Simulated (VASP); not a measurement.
# Sb2Pt in VASP: single point with r2SCAN

Aim: the single point of Sb2Pt with r2SCAN.

Everything below comes from runs of VASP 6.6.1. Logs are shortened: lines on timing, memory, paths and dates and some standing lists are left out, and cuts for length are marked.

### Step 1. The cell of the first run

The cell holds a disordered packing, 12 atoms: a = 6.057 Å, b = 7.217 Å, c = 6.400 Å, α = 105.10°, β = 82.06°, γ = 100.56°.

### Step 2. Single point, r2SCAN

The input, POSCAR:

```
Sb2Pt
1.0
    6.0298310000     -0.0970930000      0.5669510000
   -1.1144300000      7.0484210000     -1.0758860000
    0.2792190000     -0.6925580000      6.3563720000
Sb Pt
8 4
Direct
    0.9050330000      0.6155950000      0.2592240000
    0.1096010000      0.9975000000      0.1908850000
    0.6627310000      0.0583830000      0.1597650000
    0.9559760000      0.3169060000      0.8771000000
    0.3159840000      0.1085980000      0.6268710000
    0.8061120000      0.7067180000      0.8766830000
    0.3894490000      0.8156070000      0.8254050000
    0.3746550000      0.7467250000      0.3059290000
    0.7087320000      0.3689220000      0.5375130000
    0.2095790000      0.3905390000      0.4265450000
    0.8507750000      0.9533470000      0.5875710000
    0.4979580000      0.3947180000      0.0333570000
```

The input, INCAR.step1:

```
ALGO = Normal
EDIFF = 1E-4
ENCUT = 520
GGA = PE
ISMEAR = -1
LASPH = True
LCHARG = False
LREAL = False
LWAVE = True
NBANDS = 52
NELM = 60
PREC = Accurate
SIGMA = 0.1
```

The input, INCAR.step2:

```
ALGO = Normal
EDIFF = 1E-6
ENCUT = 520
ISIF = 2
ISMEAR = -1
ISTART = 1
LASPH = True
LCHARG = True
LELF = True
LMIXTAU = True
LREAL = False
LVHAR = True
LWAVE = False
METAGGA = R2SCAN
NBANDS = 52
NELM = 60
PREC = Accurate
SIGMA = 0.1
```

The input, KPOINTS:

```
Automatic mesh
0
Gamma
  3 3 3
  0.5 0.5 0
```

Potentials or basis: VASP PAW PBE potentials, release 64 (Sb, Pt).

Launch:

```console
$ cat potpaw_PBE.64/Sb/POTCAR potpaw_PBE.64/Pt/POTCAR > POTCAR
$ cp INCAR.step1 INCAR
$ mpirun -np 1 vasp_std > vasp.out
$ cp INCAR.step2 INCAR
$ mpirun -np 1 vasp_std > vasp.out
```

OUTCAR:

```text
EDIFF = 1E-6
   ENCUT = 520
   ISIF = 2
   ISMEAR = -1
   ISTART = 1
   LASPH = True
   LREAL = False
   METAGGA = R2SCAN
   NELM = 60
   PREC = Accurate

 ion  position               nearest neighbor table
   1  0.905  0.616  0.259-  11 2.81   4 2.83   9 2.84   6 2.86   8 2.86   2 2.92  12 3.01  10 3.12
                             8 3.47
   2  0.110  0.998  0.191-  10 2.84  11 2.85   7 2.86   3 2.86   8 2.91   1 2.92   6 3.04   5 3.07
                             3 3.28  12 3.63   4 3.73
   3  0.663  0.058  0.160-   9 2.84   8 2.86   2 2.86   7 2.89   6 2.91   4 3.09  12 3.11   2 3.28
                             5 3.39  11 3.41  11 3.61
   4  0.956  0.317  0.877-  11 2.81   1 2.83  12 2.92   5 2.93   9 2.94   3 3.09   6 3.11  10 3.20
                            12 3.47   2 3.73
   5  0.316  0.109  0.627-   9 2.84  11 2.85   7 2.86  10 2.88   8 2.92   4 2.93  12 3.07   2 3.07
                             3 3.39  11 3.57
   6  0.806  0.707  0.877-  11 2.84   9 2.84   1 2.86   7 2.86   3 2.91  12 2.95   2 3.04   4 3.11
                             7 3.46   8 3.51
   7  0.389  0.816  0.825-   5 2.86   6 2.86   2 2.86   3 2.89  11 3.12   8 3.23   8 3.24   6 3.46
                            10 3.55
   8  0.375  0.747  0.306-  10 2.84  12 2.84   1 2.86   3 2.86   2 2.91   5 2.92   7 3.23   7 3.24
                             1 3.47  11 3.50   6 3.51
   9  0.709  0.369  0.538-   1 2.84   5 2.84   6 2.84   3 2.84   4 2.94  10 3.00  12 3.22  10 3.24
                            11 3.37
  10  0.210  0.391  0.427-   2 2.84   8 2.84  12 2.86   5 2.88   9 3.00   1 3.12   4 3.20   9 3.24
                             7 3.55
  11  0.851  0.953  0.588-   1 2.81   4 2.81   6 2.84   2 2.85   5 2.85   7 3.12   9 3.37   3 3.41
                             8 3.50   5 3.57   3 3.61
  12  0.498  0.395  0.033-   8 2.84  10 2.86   4 2.92   6 2.95   1 3.01   5 3.07   3 3.11   9 3.22
                             4 3.47   2 3.63

  LATTYP: Found a triclinic cell.
 ALAT       =     6.4000831897
 B/A-ratio  =     1.2783863981
 C/A-ratio  =     1.5652022698
 COS(alpha) =     0.0031009135
 COS(beta)  =     0.5347543695
 COS(gamma) =     0.6799782508

  Lattice vectors:

 A1 = (  -0.2792190000,   0.6925580000,  -6.3563720000)
 A2 = (   5.7506120000,   0.5954650000,  -5.7894210000)
 A3 = (  -5.1946200000,  -6.2587700000,  -5.8474370000)

Analysis of symmetry for initial positions (statically):
=====================================================================
 Subroutine PRICEL returns:
 Original cell was already a primitive cell.

 Routine SETGRP: Setting up the symmetry group for a
 triclinic supercell.

 Subroutine GETGRP returns: Found  1 space group operations
 (whereof  1 operations were pure point group operations)
 out of a pool of  2 trial point group operations.

The static configuration has the point symmetry C_1 .

Analysis of symmetry for dynamics (positions and initial velocities):
=====================================================================
 Subroutine PRICEL returns:
 Original cell was already a primitive cell.

 Routine SETGRP: Setting up the symmetry group for a
 triclinic supercell.

 Subroutine GETGRP returns: Found  1 space group operations
 (whereof  1 operations were pure point group operations)
 out of a pool of  2 trial point group operations.

The dynamic configuration has the point symmetry C_1 .

 Subroutine INISYM returns: Found  1 space group operations
 (whereof  1 operations are pure point group operations),
 and found     1 'primitive' translations

----------------------------------------------------------------------------------------

                                     Primitive cell

  volume of cell :     264.3211

  direct lattice vectors                    reciprocal lattice vectors
     6.029831000 -0.097093000  0.566951000     0.166680888  0.025663196 -0.004525729
    -1.114430000  7.048421000 -1.075886000     0.000849394  0.144405983  0.015696431
     0.279219000 -0.692558000  6.356372000    -0.014723186  0.022153298  0.160382910

  length of vectors
     6.057204172  7.216628264  6.400083190     0.168705661  0.145259035  0.162573733

  position of ions in fractional coordinates (direct lattice)
     0.905033000  0.615595000  0.259224000
     0.109601000  0.997500000  0.190885000
     0.662731000  0.058383000  0.159765000
     0.955976000  0.316906000  0.877100000
     0.315984000  0.108598000  0.626871000
     0.806112000  0.706718000  0.876683000
     0.389449000  0.815607000  0.825405000
     0.374655000  0.746725000  0.305929000
     0.708732000  0.368922000  0.537513000
     0.209579000  0.390539000  0.426545000
     0.850775000  0.953347000  0.587571000
     0.497958000  0.394718000  0.033357000

  ion indices of the primitive-cell ions
   primitive index   ion index
                 1           1
                 2           2
                 3           3
                 4           4
                 5           5
                 6           6
                 7           7
                 8           8
                 9           9
                10          10
                11          11
                12          12

----------------------------------------------------------------------------------------

 KPOINTS: Automatic mesh

Automatic generation of k-mesh.
 Grid dimensions read from file:
 generate k-points for:    3    3    3

 Generating k-lattice:

  Cartesian coordinates                     Fractional coordinates (reciprocal lattice)
     0.055560296  0.008554399 -0.001508576     0.333333333 -0.000000000  0.000000000
     0.000283131  0.048135328  0.005232144     0.000000000  0.333333333  0.000000000
    -0.004907729  0.007384433  0.053460970     0.000000000 -0.000000000  0.333333333

  Length of vectors
     0.056235220  0.048419678  0.054191244

  Shift w.r.t. Gamma in fractional coordinates (k-lattice)
     0.500000000  0.500000000  0.000000000

 Subroutine IBZKPT returns following result:
 ===========================================

 Found     14 irreducible k-points:

 Following reciprocal coordinates:
            Coordinates               Weight
  0.166667  0.166667  0.000000      2.000000
  0.500000  0.166667  0.000000      2.000000
 -0.166667  0.166667  0.000000      2.000000
  0.166667  0.500000  0.000000      2.000000
  0.500000  0.500000 -0.000000      1.000000
  0.166667  0.166667  0.333333      2.000000
  0.500000  0.166667  0.333333      2.000000
 -0.166667  0.166667  0.333333      2.000000
  0.166667  0.500000  0.333333      2.000000
  0.500000  0.500000  0.333333      2.000000
 -0.166667  0.500000  0.333333      2.000000
  0.166667 -0.166667  0.333333      2.000000
  0.500000 -0.166667  0.333333      2.000000
 -0.166667 -0.166667  0.333333      2.000000
   k-points           NKPTS =     14   k-points in BZ     NKDIM =     14   number of bands    NBANDS=     52
   number of dos      NEDOS =    301   number of ions     NIONS =     12
   total plane-waves  NPLWV = 124416
   dimension x,y,z NGX =    48 NGY =   54 NGZ =   48
   dimension x,y,z NGXF=    96 NGYF=  108 NGZF=   96
   ions per type =               8   4
   NGX,Y,Z   is equivalent  to a cutoff of  13.17, 12.44, 12.47 a.u.
   NGXF,Y,Z  is equivalent  to a cutoff of  26.35, 24.88, 24.94 a.u.
 SYSTEM =  unknown system
   PREC   = accura    normal or accurate (medium, high low for compatibility)
   ISTART =      1    job   : 0-new  1-cont  2-samecut
   ICHARG =      0    charge: 1-file 2-atom 10-const
   ISPIN  =      1    spin polarized calculation?
   LNONCOLLINEAR =      F non collinear calculations
   LSORBIT =      F    spin-orbit coupling
   LASPH  =      T    aspherical Exc in radial PAW
   ENCUT  =  520.0 eV  38.22 Ry    6.18 a.u.  11.26 13.42 11.90*2*pi/ulx,y,z
   NELM   =     60;   NELMIN=  2; NELMDL=  0     # of ELM steps
   EDIFF  = 0.1E-05   stopping-criterion for ELM
   LREAL  =      F    real-space projection
   EDIFFG = 0.1E-04   stopping-criterion for IOM
   NSW    =      0    number of steps for IOM
   IBRION =     -1    ionic relax: 0-MD 1-quasi-New 2-CG
   NFREE  =      0    steps in history (QN), initial steepest desc. (CG)
   ISIF   =      2    stress and relaxation
   ISYM   =      2    0-nonsym 1-usesym 2-fastsym
   POTIM  = 0.5000    time-step for ionic-motion
   TEBEG  =    0.0;   TEEND  =   0.0 temperature during run
   PSTRESS=    0.0 pullay stress
   NELECT =      80.0000    total number of electrons
   NUPDOWN=      -1.0000    fix difference up-down
   EMIN   =  10.00;   EMAX   =-10.00  energy-range for DOS
   EFERMI =   0.00;   METHOD = LEGACY
   ISMEAR =    -1;   SIGMA  =   0.10  broadening in eV -4-tet -1-fermi 0-gaus
   EFERMI_NEDOS =   21; number of points for ismear=-14 and -15
   IALGO  =     38    algorithm
   IMIX   =      4    mixing-type and parameters
     AMIX     =   0.40;   BMIX     =  1.00
     AMIX_MAG =   1.60;   BMIX_MAG =  1.00
  volume/ion in A,a.u.               =      22.03       148.64
  Fermi-wavevector in a.u.,A,eV,Ry     =   1.099160  2.077111 16.437914  1.208153
  Thomas-Fermi vector in A             =   2.235550
   LORBIT       =      0    0 simple, 1 ext, 2 COOP (PROOUT), +10 PAW based schemes
   METAGGA = R2SCAN    functional components
   LHFCALC =     F    Hartree Fock is set to
   AEXX    =    0.0000 exact exchange contribution
   IVDW    =     0    specifies the selected vdW correction
   LEPSILON=     F    determine dielectric tensor
   LRPA    =     F    only Hartree local field effects (RPA)
 non-spin polarized calculation
  energy-cutoff  :      520.00
  volume of cell :      264.32
 maximum number of plane-waves:      7142
 NGX is ok and might be reduce to    48

 number of electron      79.9999999 magnetization

 Free energy of the ion-electron system (eV)
  ---------------------------------------------------
  ext. energy  EPLUGINS =         0.00000000
  ---------------------------------------------------
  free energy    TOTEN  =      -407.05599899 eV

  energy without entropy =     -406.86953097  energy(sigma->0) =     -406.96276498

 E-fermi :   9.5052     XC(G=0): -11.7527

 val. band max:        9.4965274489   @ k =   0.5000   0.5000   0.3333
 cond. band min:       9.5268751246   @ k =   0.1667   0.5000   0.0000
 fundamental gap:      0.0303476756
 Fermi energy:         9.5051801265

 k-point     1 :       0.1667    0.1667    0.0000
  band No.  band energies     occupation
      1      -4.9717      2.00000
      2      -2.7182      2.00000
      3      -2.0435      2.00000
      4      -1.0637      2.00000
      5      -0.8285      2.00000
      6       0.0235      2.00000
[... 44 lines left out ...]
     51      13.1911      0.00000
     52      13.6348      0.00000

 k-point     2 :       0.5000    0.1667    0.0000
  band No.  band energies     occupation
      1      -4.1953      2.00000
      2      -3.9202      2.00000
      3      -1.8599      2.00000
      4      -0.9848      2.00000
      5      -0.5353      2.00000
      6      -0.1577      2.00000
[... 44 lines left out ...]
     51      12.8747      0.00000
     52      13.2777      0.00000
[... 603 lines left out ...]
     51      12.6169      0.00000
     52      13.1272      0.00000

 k-point    14 :      -0.1667   -0.1667    0.3333
  band No.  band energies     occupation
      1      -4.7092      2.00000
      2      -2.8487      2.00000
      3      -2.3375      2.00000
      4      -1.4496      2.00000
      5      -0.9769      2.00000
      6       0.0594      2.00000
[... 44 lines left out ...]
     51      13.2350      0.00000
     52      13.6043      0.00000

------------------------ aborting loop because EDIFF is reached ----------------------------------------

  FORCE on cell =-STRESS in cart. coord.  units (eV):
  Direction    XX          YY          ZZ          XY          YZ          ZX
  --------------------------------------------------------------------------------------
  -------------------------------------------------------------------------------------
  Total       11.3528570      9.4362522     11.2656212     -6.2546729      1.3049260      0.0263335
  in kB       68.8151323     57.1976675     68.2863538    -37.9125836      7.9097846      0.1596203
  external PRESSURE =      64.7663845 kB  Pullay stress =       0.0000000 kB

 VOLUME and BASIS-vectors are now :
 -----------------------------------------------------------------------------
  energy-cutoff  :      520.00
  volume of cell :      264.32
      direct lattice vectors                 reciprocal lattice vectors
     6.029831000 -0.097093000  0.566951000     0.166680888  0.025663196 -0.004525729
    -1.114430000  7.048421000 -1.075886000     0.000849394  0.144405983  0.015696431
     0.279219000 -0.692558000  6.356372000    -0.014723186  0.022153298  0.160382910

 POSITION                                       TOTAL-FORCE (eV/Angst)
 -----------------------------------------------------------------------------------
      4.84354      4.07157      1.49852        -1.261775     -1.645232      3.099706
     -0.39747      6.88796      0.20228        -0.413972      3.045053      0.800876
      3.97570      0.23651      1.32845        -0.160491      2.922418      0.762487
      5.65611      1.53343      5.77621        -0.204154     -0.970522     -1.722038
      1.95934      0.30062      4.04693         0.256485      1.906752      0.666631
      4.31792      4.29582      5.26920         0.140291     -1.052411     -2.941741
      1.66984      5.13929      4.58988        -0.031633     -1.088925     -1.823527
      1.51235      5.01498      1.35362         1.357867     -2.671881      0.787031
      4.01248      2.15925      3.42153         0.247293     -0.504236      0.509071
      0.94760      2.43693      2.40992         0.132968     -0.121120     -0.145494
      4.23165      6.23006      3.19147        -0.106467     -0.234688     -0.117136
      2.57203      2.71069      0.06968         0.043588      0.414792      0.124133
 -----------------------------------------------------------------------------------
    total drift:                                0.002064      0.000699     -0.000037

  FREE ENERGIE OF THE ION-ELECTRON SYSTEM (eV)
  ---------------------------------------------------
  free  energy   TOTEN  =      -407.0559989949 eV

  energy  without entropy=     -406.8695309675  energy(sigma->0) =     -406.96276498
```

Wall time 12 min (1 thread of Intel Xeon Platinum 8488C (Sapphire Rapids), shared host); peak memory 0.43 GiB.

Results:

* Free energy: -407.0560 eV
* Pressure: 6.5 GPa
* Largest force: 3.729 eV/Å
* Band gap on the k mesh: zero (bands 40 and 41 overlap by 0.25 eV)

Forces in eV/Å, atoms in the order of the input:
```
Sb  -1.262 -1.645  3.100
Sb  -0.414  3.045  0.801
Sb  -0.160  2.922  0.762
Sb  -0.204 -0.971 -1.722
Sb   0.256  1.907  0.667
Sb   0.140 -1.052 -2.942
Sb  -0.032 -1.089 -1.824
Sb   1.358 -2.672  0.787
Pt   0.247 -0.504  0.509
Pt   0.133 -0.121 -0.145
Pt  -0.106 -0.235 -0.117
Pt   0.044  0.415  0.124
```

Caveat: the PAW data sets were made with another functional, which shifts forces and pressure a little; spin-orbit coupling is left out, which moves the levels of the heavy elements.

The gap in the log of VASP goes by the Fermi energy; the results here count the filled bands.